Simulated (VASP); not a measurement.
A run of VASP 6.6.1 is set up as follows.

File INCAR:

```
ALGO     = Normal         # electronic algorithm
EDIFF    = 1E-6           # SCF threshold, eV
ENCUT    = 500            # plane-wave cutoff, eV
GGA      = PS             # functional
GGA_COMPAT= F            
ISIF     = 2              # what is computed and relaxed
ISMEAR   = 1              # smearing method
LASPH    = T              # aspherical terms in the spheres
LCHARG   = F              # write CHGCAR
LREAL    = F              # projectors in reciprocal space
LWAVE    = F              # write WAVECAR
NBANDS   = 16             # bands
NELM     = 120            # most SCF steps
PREC     = Accurate       # precision mode
SIGMA    = 0.1            # smearing width, eV
```

File KPOINTS:

```
k-points
0
Gamma
  4 4 4
```

Contents of POSCAR:

```
Al2Au
1.0
    0.0000000000      3.0000000000      3.0000000000
    3.0000000000      0.0000000000      3.0000000000
    3.0000000000      3.0000000000      0.0000000000
Al Au
2 1
Direct
    0.2529886016      0.2500507397      0.2507696416
    0.7483415089      0.7462044486      0.7513052704
   -0.0001822058      0.0005129845     -0.0002842326
```

Potentials or basis: VASP PAW PBE potentials, release 64 (Al, Au).

Run with:

```console
$ cat potpaw_PBE.64/Al/POTCAR potpaw_PBE.64/Au/POTCAR > POTCAR
$ mpirun -np 1 vasp_std > vasp.out
```

(1) Estimate the largest force.

(2) Predict the pressure.

(3) Estimate the band gap on the k mesh.

Results:

(1) 0.075 eV/Å.

(2) -0.8 GPa.

(3) zero (an odd number of electrons rules out a gap without spin polarisation).

Caveat: the k points lie up to 0.45 Å⁻¹ apart, too coarse for converged energies and pressures of a metal; the PAW data sets were made with another functional, which shifts forces and pressure a little; spin-orbit coupling is left out, which moves the levels of the heavy elements.

Run time: the PBEsol single point behind this (3 atoms in its input) needed 28 s (wall time) on one MPI rank of AMD EPYC (Zen 3). The host was shared with other jobs.
